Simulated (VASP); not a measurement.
# Ca2GePd2 in VASP: notebook

The runs below take Ca2GePd2 through single point, with PBE.

All numbers are computed with VASP 6.6.1; they aren't measurements. Logs are shortened: lines on timing, memory, paths and dates and some standing lists are left out, and cuts for length are marked.

## (1) The cell of the first run

The cell holds a disordered packing, 10 atoms: a = 6.528 Å, b = 6.432 Å, c = 6.021 Å, α = 81.17°, β = 86.65°, γ = 97.54°.

## (2) Single point, PBE

INCAR reads:

```
SYSTEM = Ca2GePd2
PREC = Accurate ; ENCUT = 520
EDIFF = 1E-7 ; ISMEAR = -1
SIGMA = 0.1 ; LREAL = .FALSE.
LASPH = .TRUE. ; NELM = 60
ALGO = Normal ; ISIF = 2
LWAVE = .FALSE. ; LCHARG = .FALSE.
GGA = PE ; NBANDS = 65
```

KPOINTS reads:

```
Automatic mesh
0
G
  3 3 3
  0 0 0
```

POSCAR reads:

```
Ca2GePd2
1.0
    6.4875510000      0.1219530000      0.7115520000
   -1.0522990000      6.2983560000      0.7748380000
   -0.3079820000      0.1529420000      6.0108680000
Pd Ge Ca
4 2 4
Direct
    0.4373703632      0.7021116242      0.3986440023
    0.8232549722      0.9600249994      0.6804237637
    0.3958853716      0.4217329281      0.0831522625
    0.0770305765      0.2841820920      0.8300526073
    0.8202075541      0.6722311535      0.1424926370
    0.7695441691      0.5746205735      0.5727847378
    0.4633382487      0.2160356887      0.5804150218
    0.2009795475      0.7495109896      0.8182049589
    0.1328309204      0.0094875785      0.2712840403
    0.6797049404      0.0943113535      0.1157266421
```

Potentials or basis: VASP PAW PBE potentials, release 64 (Pd, Ge_d, Ca_sv).

Started as:

```bash
> cat potpaw_PBE.64/Pd/POTCAR potpaw_PBE.64/Ge_d/POTCAR potpaw_PBE.64/Ca_sv/POTCAR > POTCAR
> mpirun -np 1 vasp_std > vasp.out
```

OUTCAR:

```text
SYSTEM = Ca2GePd2
   PREC = Accurate
   ENCUT = 520
   EDIFF = 1E-7
   ISMEAR = -1
   LREAL = .FALSE.
   LASPH = .TRUE.
   NELM = 60
   ISIF = 2
   GGA = PE

 ion  position               nearest neighbor table
   1  0.437  0.702  0.399-   6 2.63   3 2.81   5 2.90   8 2.96  10 3.01   9 3.03   7 3.18
   2  0.823  0.960  0.680-   6 2.64   4 2.78  10 3.02   9 3.04   8 3.06   7 3.08   5 3.09
   3  0.396  0.422  0.083-   4 2.78   1 2.81   8 2.92  10 2.97   9 2.99   5 3.09   7 3.16
   4  0.077  0.284  0.830-   3 2.78   2 2.78   7 2.98   8 2.99   9 3.03  10 3.03
   5  0.820  0.672  0.142-   6 2.56   1 2.90  10 2.96   9 3.00   8 3.01   3 3.09   2 3.09
   6  0.770  0.575  0.573-   5 2.56   1 2.63   2 2.64   7 2.84
   7  0.463  0.216  0.580-   6 2.84   4 2.98   2 3.08   3 3.16   1 3.18
   8  0.201  0.750  0.818-   3 2.92   1 2.96   4 2.99   5 3.01   2 3.06
   9  0.133  0.009  0.271-   3 2.99   5 3.00   4 3.03   1 3.03   2 3.04
  10  0.680  0.094  0.116-   5 2.96   3 2.97   1 3.01   2 3.02   4 3.03

  LATTYP: Found a triclinic cell.
 ALAT       =     6.0206958303
 B/A-ratio  =     1.5173150846
 C/A-ratio  =     1.0683973169
 COS(alpha) =     0.0074438132
 COS(beta)  =     0.1535015052
 COS(gamma) =     0.7008336889

  Lattice vectors:

 A1 = (  -0.3079820000,   0.1529420000,   6.0108680000)
 A2 = (   6.1795690000,   0.2748950000,   6.7224200000)
 A3 = (  -1.0522990000,   6.2983560000,   0.7748380000)

Analysis of symmetry for initial positions (statically):
=====================================================================
 Subroutine PRICEL returns:
 Original cell was already a primitive cell.

 Routine SETGRP: Setting up the symmetry group for a
 triclinic supercell.

 Subroutine GETGRP returns: Found  1 space group operations
 (whereof  1 operations were pure point group operations)
 out of a pool of  2 trial point group operations.

The static configuration has the point symmetry C_1 .

Analysis of symmetry for dynamics (positions and initial velocities):
=====================================================================
 Subroutine PRICEL returns:
 Original cell was already a primitive cell.

 Routine SETGRP: Setting up the symmetry group for a
 triclinic supercell.

 Subroutine GETGRP returns: Found  1 space group operations
 (whereof  1 operations were pure point group operations)
 out of a pool of  2 trial point group operations.

The dynamic configuration has the point symmetry C_1 .

 Subroutine INISYM returns: Found  1 space group operations
 (whereof  1 operations are pure point group operations),
 and found     1 'primitive' translations

----------------------------------------------------------------------------------------

                                     Primitive cell

  volume of cell :     246.8487

  direct lattice vectors                    reciprocal lattice vectors
     6.487551000  0.121953000  0.711552000     0.152887492  0.024657184  0.007206193
    -1.052299000  6.298356000  0.774838000    -0.002528744  0.158862312 -0.004171698
    -0.307982000  0.152942000  6.010868000    -0.017772480 -0.023397191  0.166050030

  length of vectors
     6.527595021  6.432495271  6.020695830     0.155030614  0.158937194  0.168629481

  position of ions in fractional coordinates (direct lattice)
     0.437370363  0.702111624  0.398644002
     0.823254972  0.960024999  0.680423764
     0.395885372  0.421732928  0.083152263
     0.077030577  0.284182092  0.830052607
     0.820207554  0.672231154  0.142492637
     0.769544169  0.574620573  0.572784738
     0.463338249  0.216035689  0.580415022
     0.200979547  0.749510990  0.818204959
     0.132830920  0.009487578  0.271284040
     0.679704940  0.094311353  0.115726642

  ion indices of the primitive-cell ions
   primitive index   ion index
                 1           1
                 2           2
                 3           3
                 4           4
                 5           5
                 6           6
                 7           7
                 8           8
                 9           9
                10          10

----------------------------------------------------------------------------------------

 KPOINTS: Automatic mesh

Automatic generation of k-mesh.
 Grid dimensions read from file:
 generate k-points for:    3    3    3

 Generating k-lattice:

  Cartesian coordinates                     Fractional coordinates (reciprocal lattice)
     0.050962497  0.008219061  0.002402064     0.333333333  0.000000000  0.000000000
    -0.000842915  0.052954104 -0.001390566    -0.000000000  0.333333333 -0.000000000
    -0.005924160 -0.007799064  0.055350010     0.000000000 -0.000000000  0.333333333

  Length of vectors
     0.051676871  0.052979065  0.056209827

  Shift w.r.t. Gamma in fractional coordinates (k-lattice)
     0.000000000  0.000000000  0.000000000

 Subroutine IBZKPT returns following result:
 ===========================================

 Found     14 irreducible k-points:

 Following reciprocal coordinates:
            Coordinates               Weight
  0.000000  0.000000  0.000000      1.000000
  0.333333  0.000000 -0.000000      2.000000
 -0.000000  0.333333  0.000000      2.000000
  0.333333  0.333333 -0.000000      2.000000
 -0.333333  0.333333  0.000000      2.000000
 -0.000000  0.000000  0.333333      2.000000
  0.333333  0.000000  0.333333      2.000000
 -0.333333 -0.000000  0.333333      2.000000
 -0.000000  0.333333  0.333333      2.000000
  0.333333  0.333333  0.333333      2.000000
 -0.333333  0.333333  0.333333      2.000000
  0.000000 -0.333333  0.333333      2.000000
  0.333333 -0.333333  0.333333      2.000000
 -0.333333 -0.333333  0.333333      2.000000
   k-points           NKPTS =     14   k-points in BZ     NKDIM =     14   number of bands    NBANDS=     65
   number of dos      NEDOS =    301   number of ions     NIONS =     10
   total plane-waves  NPLWV = 115200
   dimension x,y,z NGX =    50 NGY =   48 NGZ =   48
   dimension x,y,z NGXF=   100 NGYF=   96 NGZF=   96
   ions per type =               4   2   4
   NGX,Y,Z   is equivalent  to a cutoff of  12.73, 12.41, 13.25 a.u.
   NGXF,Y,Z  is equivalent  to a cutoff of  25.47, 24.81, 26.51 a.u.
 SYSTEM =  Ca2GePd2
   PREC   = accura    normal or accurate (medium, high low for compatibility)
   ISTART =      0    job   : 0-new  1-cont  2-samecut
   ICHARG =      2    charge: 1-file 2-atom 10-const
   ISPIN  =      1    spin polarized calculation?
   LNONCOLLINEAR =      F non collinear calculations
   LSORBIT =      F    spin-orbit coupling
   LASPH  =      T    aspherical Exc in radial PAW
   ENCUT  =  520.0 eV  38.22 Ry    6.18 a.u.  12.14 11.96 11.19*2*pi/ulx,y,z
   NELM   =     60;   NELMIN=  2; NELMDL= -5     # of ELM steps
   EDIFF  = 0.1E-06   stopping-criterion for ELM
   LREAL  =      F    real-space projection
   EDIFFG = 0.1E-05   stopping-criterion for IOM
   NSW    =      0    number of steps for IOM
   IBRION =     -1    ionic relax: 0-MD 1-quasi-New 2-CG
   NFREE  =      0    steps in history (QN), initial steepest desc. (CG)
   ISIF   =      2    stress and relaxation
   ISYM   =      2    0-nonsym 1-usesym 2-fastsym
   POTIM  = 0.5000    time-step for ionic-motion
   TEBEG  =    0.0;   TEEND  =   0.0 temperature during run
   PSTRESS=    0.0 pullay stress
   NELECT =     108.0000    total number of electrons
   NUPDOWN=      -1.0000    fix difference up-down
   EMIN   =  10.00;   EMAX   =-10.00  energy-range for DOS
   EFERMI =   0.00;   METHOD = LEGACY
   ISMEAR =    -1;   SIGMA  =   0.10  broadening in eV -4-tet -1-fermi 0-gaus
   EFERMI_NEDOS =   21; number of points for ismear=-14 and -15
   IALGO  =     38    algorithm
   IMIX   =      4    mixing-type and parameters
     AMIX     =   0.40;   BMIX     =  1.00
     AMIX_MAG =   1.60;   BMIX_MAG =  1.00
  volume/ion in A,a.u.               =      24.68       166.58
  Fermi-wavevector in a.u.,A,eV,Ry     =   1.242813  2.348576 21.015344  1.544584
  Thomas-Fermi vector in A             =   2.377151
   LORBIT       =      0    0 simple, 1 ext, 2 COOP (PROOUT), +10 PAW based schemes
   GGA     = PE    functional components
   LHFCALC =     F    Hartree Fock is set to
   AEXX    =    0.0000 exact exchange contribution
   IVDW    =     0    specifies the selected vdW correction
   LEPSILON=     F    determine dielectric tensor
   LRPA    =     F    only Hartree local field effects (RPA)
 non-spin polarized calculation
  energy-cutoff  :      520.00
  volume of cell :      246.85
 maximum number of plane-waves:      6668
 NGX is ok and might be reduce to    50

 number of electron     108.0000011 magnetization

 Free energy of the ion-electron system (eV)
  ---------------------------------------------------
  ext. energy  EPLUGINS =         0.00000000
  ---------------------------------------------------
  free energy    TOTEN  =       -39.89784860 eV

  energy without entropy =      -39.69319862  energy(sigma->0) =      -39.79552361

 E-fermi :   4.3783     XC(G=0):  -9.7794

 val. band max:        4.3668901995   @ k =  -0.3333   0.3333   0.3333
 cond. band min:       4.3828360217   @ k =   0.3333   0.0000  -0.0000
 fundamental gap:      0.0159458222
 Fermi energy:         4.3783136114

 k-point     1 :       0.0000    0.0000    0.0000
  band No.  band energies     occupation
      1     -36.8250      2.00000
      2     -36.7599      2.00000
      3     -36.7516      2.00000
      4     -36.6778      2.00000
      5     -20.0804      2.00000
      6     -20.0365      2.00000
[... 57 lines left out ...]
     64       7.0438      0.00000
     65       7.0927      0.00000

 k-point     2 :       0.3333    0.0000   -0.0000
  band No.  band energies     occupation
      1     -36.8242      2.00000
      2     -36.7602      2.00000
      3     -36.7510      2.00000
      4     -36.6789      2.00000
      5     -20.0804      2.00000
      6     -20.0365      2.00000
[... 57 lines left out ...]
     64       6.9960      0.00000
     65       7.1255      0.00000

 k-point     3 :      -0.0000    0.3333    0.0000
  band No.  band energies     occupation
      1     -36.8249      2.00000
      2     -36.7599      2.00000
      3     -36.7517      2.00000
      4     -36.6778      2.00000
      5     -20.0804      2.00000
      6     -20.0365      2.00000
[... 737 lines left out ...]
     64       6.9984      0.00000
     65       7.5336      0.00000

 k-point    14 :      -0.3333   -0.3333    0.3333
  band No.  band energies     occupation
      1     -36.8224      2.00000
      2     -36.7613      2.00000
      3     -36.7507      2.00000
      4     -36.6799      2.00000
      5     -20.0783      2.00000
      6     -20.0355      2.00000
[... 57 lines left out ...]
     64       7.1572      0.00000
     65       7.3060      0.00000

------------------------ aborting loop because EDIFF is reached ----------------------------------------

  FORCE on cell =-STRESS in cart. coord.  units (eV):
  Direction    XX          YY          ZZ          XY          YZ          ZX
  --------------------------------------------------------------------------------------
  -------------------------------------------------------------------------------------
  Total       -2.6347588     -5.0343516     -1.8565147      2.0705633      0.1880453     -0.3038041
  in kB      -17.1009634    -32.6755762    -12.0497515     13.4390394      1.2205121     -1.9718475
  external PRESSURE =     -20.6087637 kB  Pullay stress =       0.0000000 kB

 VOLUME and BASIS-vectors are now :
 -----------------------------------------------------------------------------
  energy-cutoff  :      520.00
  volume of cell :      246.85
      direct lattice vectors                 reciprocal lattice vectors
     6.487551000  0.121953000  0.711552000     0.152887492  0.024657184  0.007206193
    -1.052299000  6.298356000  0.774838000    -0.002528744  0.158862312 -0.004171698
    -0.307982000  0.152942000  6.010868000    -0.017772480 -0.023397191  0.166050030

 POSITION                                       TOTAL-FORCE (eV/Angst)
 -----------------------------------------------------------------------------------
      1.97586      4.53646      3.25143         0.492046      0.289373     -0.182375
      4.12112      6.25104      5.41959        -0.190329     -0.487008     -0.245029
      2.09893      2.71722      1.10829         0.595675     -0.066562      0.129577
     -0.05495      1.92622      5.26434        -0.027656     -0.263772     -0.119923
      4.56986      4.35577      1.96100        -0.750962     -1.121994     -0.468132
      4.21138      3.80062      4.43574         0.438394      0.819458      0.709136
      2.59984      1.50594      3.98588        -0.200422      0.708832      0.485917
      0.26316      4.87033      5.64188        -0.034742     -0.715621      0.098887
      0.76821      0.11745      1.73252        -0.369644      0.190238     -0.027519
      4.27474      0.69460      1.25234         0.047640      0.647057     -0.380540
 -----------------------------------------------------------------------------------
    total drift:                                0.000805     -0.001479     -0.000249

  FREE ENERGIE OF THE ION-ELECTRON SYSTEM (eV)
  ---------------------------------------------------
  free  energy   TOTEN  =       -39.8978486008 eV

  energy  without entropy=      -39.6931986168  energy(sigma->0) =      -39.79552361
```

Run time: 4.8 min. Hardware: 1 thread of Intel Xeon Platinum 8488C (Sapphire Rapids), shared host; peak memory 0.44 GiB.

What came out:

```
Free energy            : -39.8978 eV
Pressure               : -2.1 GPa
Largest force          : 1.429 eV/Å
Band gap on the k mesh : zero (bands 54 and 55 overlap by 0.11 eV)
```

Forces in eV/Å, atoms in the order of the input:
```
Pd   0.492  0.289 -0.182
Pd  -0.190 -0.487 -0.245
Pd   0.596 -0.067  0.130
Pd  -0.028 -0.264 -0.120
Ge  -0.751 -1.122 -0.468
Ge   0.438  0.819  0.709
Ca  -0.200  0.709  0.486
Ca  -0.035 -0.716  0.099
Ca  -0.370  0.190 -0.028
Ca   0.048  0.647 -0.381
```

## (3) Single point, PBE

INCAR reads:

```
ALGO     = Normal         # electronic algorithm
EDIFF    = 1E-6           # SCF threshold, eV
ENCUT    = 520            # plane-wave cutoff, eV
GGA      = PE             # functional
ISIF     = 2              # what is computed and relaxed
ISMEAR   = -1             # smearing method
LASPH    = True           # aspherical terms in the spheres
LCHARG   = False          # write CHGCAR
LREAL    = False          # projectors in reciprocal space
LWAVE    = False          # write WAVECAR
NBANDS   = 65             # bands
NELM     = 80             # most SCF steps
PREC     = Accurate       # precision mode
SIGMA    = 0.1            # smearing width, eV
```

KPOINTS reads:

```
k-points
0
Gamma
  3 3 3
```

POSCAR reads:

```
Ca2GePd2
1.0
    6.4875510000      0.1219530000      0.7115520000
   -1.0522990000      6.2983560000      0.7748380000
   -0.3079820000      0.1529420000      6.0108680000
Pd Ge Ca
4 2 4
Direct
    0.4445250322      0.7072607125      0.4003353340
    0.8235118832      0.9575508526      0.6784277554
    0.3990525730      0.4214607387      0.0815378990
    0.0777317243      0.2827034235      0.8278535614
    0.8027048849      0.6502360447      0.1434049354
    0.7694917683      0.5820631139      0.5837602779
    0.4582350908      0.2390184576      0.5813152644
    0.2075431702      0.7296811109      0.8207953643
    0.1313641689      0.0172884093      0.2668213387
    0.6815727254      0.1072763150      0.1060908007
```

Potentials or basis: VASP PAW PBE potentials, release 64 (Pd, Ge_d, Ca_sv).

Started as:

```bash
> cat potpaw_PBE.64/Pd/POTCAR potpaw_PBE.64/Ge_d/POTCAR potpaw_PBE.64/Ca_sv/POTCAR > POTCAR
> mpirun -np 1 vasp_std > vasp.out
```

It took 4.1 min on 1 thread of Intel Xeon Platinum 8488C (Sapphire Rapids), shared host; peak memory 0.44 GiB.

It converged, with:

```yaml
Free_energy: -40.4182 eV
Pressure: -2.0 GPa
Largest_force: 1.228 eV/Å
Band_gap_on_the_k_mesh: zero (bands 54 and 55 overlap by 0.17 eV)
```

Forces on the atoms (eV/Å):
```
Pd   0.421  0.390 -0.340
Pd  -0.176 -0.322 -0.186
Pd   0.707 -0.015  0.208
Pd  -0.183 -0.318 -0.120
Ge  -0.672 -0.679 -0.430
Ge   0.611  0.803  0.699
Ca  -0.199  0.140  0.325
Ca  -0.234 -0.131  0.053
Ca  -0.355 -0.164  0.047
Ca   0.078  0.296 -0.255
```

Stress tensor (GPa, compression positive):
```
-1.72  1.00  0.08
 1.00 -2.96  0.22
 0.08  0.22 -1.37
```

Levels at points of the mesh, in eV from the Fermi level:
```
           k point  band 50  band 51  band 52  band 53  band 54  band 55  band 56  band 57  band 58  band 59
(0.00, 0.00, 0.00)    -1.59    -1.36    -0.93    -0.69    -0.11     0.14     0.56     0.75     1.20     1.34
```

(Part 1 of 2 ends here.)

The gap in the log of VASP goes by the Fermi energy; the results here count the filled bands.